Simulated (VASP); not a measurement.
# Re (Fm-3m) in VASP: single point with LDA

Aim: the single point of Re with LDA.

Everything below comes from runs of VASP 6.6.1. Logs are shortened: lines on timing, memory, paths and dates and some standing lists are left out, and cuts for length are marked.

### Step 1. The cell of the first run

Symmetry: Fm-3m, No. 225, cubic system. Conventional cell: a = 3.861 Å, b = 3.861 Å, c = 3.861 Å, α = 90.00°, β = 90.00°, γ = 90.00°. Re (site symmetry m-3m) has 12 Re at 2.73 Å within 3.6 Å.

This isn't the form of Re at room conditions, which is hcp.

### Step 2. Single point, LDA

The input, INCAR:

```
ALGO = Normal
EDIFF = 1E-6
ENCUT = 600
GGA = CA
GGA_COMPAT = False
ISIF = 2
ISMEAR = 0
LASPH = True
LCHARG = True
LELF = True
LREAL = False
LVHAR = True
LWAVE = False
NBANDS = 10
NELM = 120
PREC = Accurate
SIGMA = 0.1
```

The input, KPOINTS:

```
k-points
0
Gamma
  18 18 18
```

The input, POSCAR:

```
Re
1.0
    0.0000000000      1.9302705035      1.9302705035
    1.9302705035      0.0000000000      1.9302705035
    1.9302705035      1.9302705035      0.0000000000
Re
1
Direct
    0.0000000000      0.0000000000      0.0000000000
```

Potentials or basis: VASP PAW LDA potentials, release 64 (Re).

Command:

```console
$ cat potpaw_LDA.64/Re/POTCAR > POTCAR
$ mpirun -np 1 vasp_std > vasp.out
```

OUTCAR:

```text
EDIFF = 1E-6
   ENCUT = 600
   GGA = CA
   ISIF = 2
   ISMEAR = 0
   LASPH = True
   LREAL = False
   NELM = 120
   PREC = Accurate

 ion  position               nearest neighbor table
   1  0.000  0.000  0.000-

  LATTYP: Found a face centered cubic cell.
 ALAT       =     3.8605410070

  Lattice vectors:

 A1 = (   0.0000000000,   1.9302705035,   1.9302705035)
 A2 = (   1.9302705035,   0.0000000000,   1.9302705035)
 A3 = (   1.9302705035,   1.9302705035,   0.0000000000)

Analysis of symmetry for initial positions (statically):
=====================================================================
 Subroutine PRICEL returns:
 Original cell was already a primitive cell.

 Routine SETGRP: Setting up the symmetry group for a
 face centered cubic supercell.

 Subroutine GETGRP returns: Found 48 space group operations
 (whereof 48 operations were pure point group operations)
 out of a pool of 48 trial point group operations.

The static configuration has the point symmetry O_h .

Analysis of symmetry for dynamics (positions and initial velocities):
=====================================================================
 Subroutine PRICEL returns:
 Original cell was already a primitive cell.

 Routine SETGRP: Setting up the symmetry group for a
 face centered cubic supercell.

 Subroutine GETGRP returns: Found 48 space group operations
 (whereof 48 operations were pure point group operations)
 out of a pool of 48 trial point group operations.

The dynamic configuration has the point symmetry O_h .

 Subroutine INISYM returns: Found 48 space group operations
 (whereof 48 operations are pure point group operations),
 and found     1 'primitive' translations

----------------------------------------------------------------------------------------

                                     Primitive cell

  volume of cell :      14.3842

  direct lattice vectors                    reciprocal lattice vectors
     0.000000000  1.930270504  1.930270504    -0.259031052  0.259031052  0.259031052
     1.930270504  0.000000000  1.930270504     0.259031052 -0.259031052  0.259031052
     1.930270504  1.930270504  0.000000000     0.259031052  0.259031052 -0.259031052

  length of vectors
     2.729814725  2.729814725  2.729814725     0.448654944  0.448654944  0.448654944

  position of ions in fractional coordinates (direct lattice)
     0.000000000  0.000000000  0.000000000

  ion indices of the primitive-cell ions
   primitive index   ion index
                 1           1

----------------------------------------------------------------------------------------

 KPOINTS: k-points

Automatic generation of k-mesh.
 Grid dimensions read from file:
 generate k-points for:   18   18   18

 Generating k-lattice:

  Cartesian coordinates                     Fractional coordinates (reciprocal lattice)
    -0.014390614  0.014390614  0.014390614     0.055555556  0.000000000  0.000000000
     0.014390614 -0.014390614  0.014390614     0.000000000  0.055555556  0.000000000
     0.014390614  0.014390614 -0.014390614     0.000000000  0.000000000  0.055555556

  Length of vectors
     0.024925275  0.024925275  0.024925275

  Shift w.r.t. Gamma in fractional coordinates (k-lattice)
     0.000000000  0.000000000  0.000000000

 Subroutine IBZKPT returns following result:
 ===========================================

 Found    195 irreducible k-points:

 Following reciprocal coordinates:
            Coordinates               Weight
  0.000000  0.000000  0.000000      1.000000
  0.055556  0.000000  0.000000      8.000000
  0.111111  0.000000  0.000000      8.000000
  0.166667  0.000000  0.000000      8.000000
  0.222222  0.000000  0.000000      8.000000
  0.277778  0.000000  0.000000      8.000000
[... 16 lines left out ...]
 -0.277778  0.055556  0.000000     24.000000
 -0.222222  0.055556  0.000000     24.000000
 [... further k-points ...]
   k-points           NKPTS =    195   k-points in BZ     NKDIM =    195   number of bands    NBANDS=     10
   number of dos      NEDOS =    301   number of ions     NIONS =      1
   total plane-waves  NPLWV =  13824
   dimension x,y,z NGX =    24 NGY =   24 NGZ =   24
   dimension x,y,z NGXF=    48 NGYF=   48 NGZF=   48
   ions per type =               1
   NGX,Y,Z   is equivalent  to a cutoff of  14.62, 14.62, 14.62 a.u.
   NGXF,Y,Z  is equivalent  to a cutoff of  29.23, 29.23, 29.23 a.u.
 SYSTEM =  unknown system
   PREC   = accura    normal or accurate (medium, high low for compatibility)
   ISTART =      0    job   : 0-new  1-cont  2-samecut
   ICHARG =      2    charge: 1-file 2-atom 10-const
   ISPIN  =      1    spin polarized calculation?
   LNONCOLLINEAR =      F non collinear calculations
   LSORBIT =      F    spin-orbit coupling
   LASPH  =      T    aspherical Exc in radial PAW
   ENCUT  =  600.0 eV  44.10 Ry    6.64 a.u.   5.45  5.45  5.45*2*pi/ulx,y,z
   NELM   =    120;   NELMIN=  2; NELMDL= -5     # of ELM steps
   EDIFF  = 0.1E-05   stopping-criterion for ELM
   LREAL  =      F    real-space projection
   EDIFFG = 0.1E-04   stopping-criterion for IOM
   NSW    =      0    number of steps for IOM
   IBRION =     -1    ionic relax: 0-MD 1-quasi-New 2-CG
   NFREE  =      0    steps in history (QN), initial steepest desc. (CG)
   ISIF   =      2    stress and relaxation
   ISYM   =      2    0-nonsym 1-usesym 2-fastsym
   POTIM  = 0.5000    time-step for ionic-motion
   TEBEG  =    0.0;   TEEND  =   0.0 temperature during run
   PSTRESS=    0.0 pullay stress
   NELECT =       7.0000    total number of electrons
   NUPDOWN=      -1.0000    fix difference up-down
   EMIN   =  10.00;   EMAX   =-10.00  energy-range for DOS
   EFERMI =   0.00;   METHOD = LEGACY
   ISMEAR =     0;   SIGMA  =   0.10  broadening in eV -4-tet -1-fermi 0-gaus
   EFERMI_NEDOS =   21; number of points for ismear=-14 and -15
   IALGO  =     38    algorithm
   IMIX   =      4    mixing-type and parameters
     AMIX     =   0.40;   BMIX     =  1.00
     AMIX_MAG =   1.60;   BMIX_MAG =  1.00
  volume/ion in A,a.u.               =      14.38        97.07
  Fermi-wavevector in a.u.,A,eV,Ry     =   1.287694  2.433389 22.560580  1.658156
  Thomas-Fermi vector in A             =   2.419693
   LORBIT       =      0    0 simple, 1 ext, 2 COOP (PROOUT), +10 PAW based schemes
   GGA     = CA    functional components
   LHFCALC =     F    Hartree Fock is set to
   AEXX    =    0.0000 exact exchange contribution
   IVDW    =     0    specifies the selected vdW correction
   LEPSILON=     F    determine dielectric tensor
   LRPA    =     F    only Hartree local field effects (RPA)
 non-spin polarized calculation
 Gauss-broadening in eV      SIGMA  =   0.10
  energy-cutoff  :      600.00
  volume of cell :       14.38
 maximum number of plane-waves:       531
 NGX is ok and might be reduce to    24

 number of electron       7.0000000 magnetization

 Free energy of the ion-electron system (eV)
  ---------------------------------------------------
  ext. energy  EPLUGINS =         0.00000000
  ---------------------------------------------------
  free energy    TOTEN  =       -13.69423232 eV

  energy without entropy =      -13.69000206  energy(sigma->0) =      -13.69211719

 E-fermi :   8.4085     XC(G=0): -13.9654

 val. band max:        8.3804805927   @ k =   0.4444   0.0000   0.0000
 cond. band min:       8.4099101666   @ k =  -0.3333   0.2778   0.0000
 fundamental gap:      0.0294295739
 Fermi energy:         8.4084748837

 k-point     1 :       0.0000    0.0000    0.0000
  band No.  band energies     occupation
      1      -1.8101      2.00000
      2       6.4075      2.00000
      3       6.4075      2.00000
      4       6.4075      2.00000
      5       9.6935      0.00000
      6       9.6935      0.00000
      7      22.3963      0.00000
      8      28.1386      0.00000
      9      28.1386      0.00000
     10      28.1386      0.00000

 k-point     2 :       0.0556    0.0000    0.0000
  band No.  band energies     occupation
      1      -1.6617      2.00000
      2       6.3058      2.00000
      3       6.4780      2.00000
      4       6.4780      2.00000
      5       9.6350      0.00000
      6       9.6350      0.00000
      7      22.6875      0.00000
      8      27.3888      0.00000
      9      28.4118      0.00000
     10      28.4118      0.00000

 k-point     3 :       0.1111    0.0000    0.0000
  band No.  band energies     occupation
      1      -1.2335      2.00000
      2       6.0459      2.00000
      3       6.6617      2.00000
      4       6.6617      2.00000
      5       9.5046      0.00000
      6       9.5046      0.00000
      7      23.4750      0.00000
      8      26.0302      0.00000
      9      29.2058      0.00000
     10      29.2058      0.00000

 k-point     4 :       0.1667    0.0000    0.0000
  band No.  band energies     occupation
      1      -0.5833      2.00000
      2       5.7462      2.00000
      3       6.8629      2.00000
      4       6.8629      2.00000
      5       9.4385      0.00000
      6       9.4385      0.00000
      7      24.0289      0.00000
      8      25.2669      0.00000
      9      30.4526      0.00000
     10      30.4526      0.00000
[... 222 lines left out ...]
 k-point    22 :      -0.3333    0.0556    0.0000
  band No.  band energies     occupation
      1       1.4363      2.00000
      2       6.4194      2.00000
      3       6.5232      2.00000
      4       6.5936      2.00000
      5      10.6549      0.00000
      6      11.7610      0.00000
      7      20.7876      0.00000
      8      24.4617      0.00000
      9      30.3622      0.00000
     10      32.3946      0.00000

 k-point    23 :      -0.2778    0.0556    0.0000
  band No.  band energies     occupation
      1       1.1369      2.00000
      2       5.7548      2.00000
      3       6.6737      2.00000
      4       6.8292      2.00000
      5       9.8556      0.00000
      6      11.0079      0.00000
      7      21.8118      0.00000
      8      26.0410      0.00000
      9      31.5781      0.00000
     10      32.5610      0.00000

 k-point    24 :      -0.2222    0.0556    0.0000
  band No.  band energies     occupation
      1       0.5405      2.00000
      2       5.4560      2.00000
      3       6.8825      2.00000
      4       7.0165      2.00000
      5       9.2427      0.00000
      6      10.3392      0.00000
      7      22.8824      0.00000
      8      26.5120      0.00000
      9      31.2672      0.00000
     10      32.6492      0.00000

 [... further k-points ...]

------------------------ aborting loop because EDIFF is reached ----------------------------------------

  FORCE on cell =-STRESS in cart. coord.  units (eV):
  Direction    XX          YY          ZZ          XY          YZ          ZX
  --------------------------------------------------------------------------------------
  -------------------------------------------------------------------------------------
  Total        0.1412201      0.1412201      0.1412201      0.0000000      0.0000000      0.0000000
  in kB       15.7297782     15.7297782     15.7297782      0.0000000      0.0000000      0.0000000
  external PRESSURE =      15.7297782 kB  Pullay stress =       0.0000000 kB

 VOLUME and BASIS-vectors are now :
 -----------------------------------------------------------------------------
  energy-cutoff  :      600.00
  volume of cell :       14.38
      direct lattice vectors                 reciprocal lattice vectors
     0.000000000  1.930270504  1.930270504    -0.259031052  0.259031052  0.259031052
     1.930270504  0.000000000  1.930270504     0.259031052 -0.259031052  0.259031052
     1.930270504  1.930270504  0.000000000     0.259031052  0.259031052 -0.259031052

 POSITION                                       TOTAL-FORCE (eV/Angst)
 -----------------------------------------------------------------------------------
      0.00000      0.00000      0.00000        -0.000000      0.000000     -0.000000
 -----------------------------------------------------------------------------------
    total drift:                               -0.000000      0.000000     -0.000000

  FREE ENERGIE OF THE ION-ELECTRON SYSTEM (eV)
  ---------------------------------------------------
  free  energy   TOTEN  =       -13.6942323189 eV

  energy  without entropy=      -13.6900020588  energy(sigma->0) =      -13.69211719
```

Run time: 39 s. Hardware: 1 thread of Intel Xeon 8481C, shared host; peak memory 0.16 GiB.

Results:

```yaml
Free_energy: -13.6942 eV
Pressure: 1.6 GPa
Band_gap_on_the_k_mesh: zero (an odd number of electrons rules out a gap without spin polarisation)
```

Caveat: spin-orbit coupling is left out, which moves the levels of the heavy elements.

The gap in the log of VASP goes by the Fermi energy; the results here count the filled bands.